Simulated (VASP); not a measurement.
A run of VASP 6.6.1 is set up as follows.

The input INCAR:

```
SYSTEM = Sb
  ALGO = Normal
  EDIFF = 1E-6
  ENCUT = 500
  GGA = PE
  GGA_COMPAT = .False.
  ISIF = 2
  ISMEAR = -1
  LASPH = .True.
  LCHARG = .False.
  LREAL = .False.
  LWAVE = .False.
  NBANDS = 8
  NELM = 120
  PREC = Accurate
  SIGMA = 0.1
```

The input KPOINTS:

```
k-points
0
Gamma
  6 6 6
  0 0 0
```

POSCAR

```
Sb
1.0
   -1.8962639318      1.8962639318      1.8962639318
    1.8962639318     -1.8962639318      1.8962639318
    1.8962639318      1.8962639318     -1.8962639318
Sb
1
Direct
    0.0000000000      0.0000000000      0.0000000000
```

Potentials or basis: VASP PAW PBE potentials, release 64 (Sb).

Launch:

```sh
$ cat potpaw_PBE.64/Sb/POTCAR > POTCAR
$ mpirun -np 1 vasp_std > vasp.out
```

(1) What does it give for the band gap on the k mesh?

(2) Estimate the pressure.

Results:

(1) zero (an odd number of electrons rules out a gap without spin polarisation).

(2) 1.1 GPa.

Caveat: the k points lie up to 0.39 Å⁻¹ apart, too coarse for converged energies and pressures of a metal; spin-orbit coupling is left out, which moves the levels of the heavy elements; an odd number of electrons without spin polarisation forces a metal; a magnetic or distorted state may lie lower.

The PBE single point behind this needed 9.7 s (wall time) on one MPI rank of Intel Xeon 8481C. The host was shared with other jobs, which can slow a run.
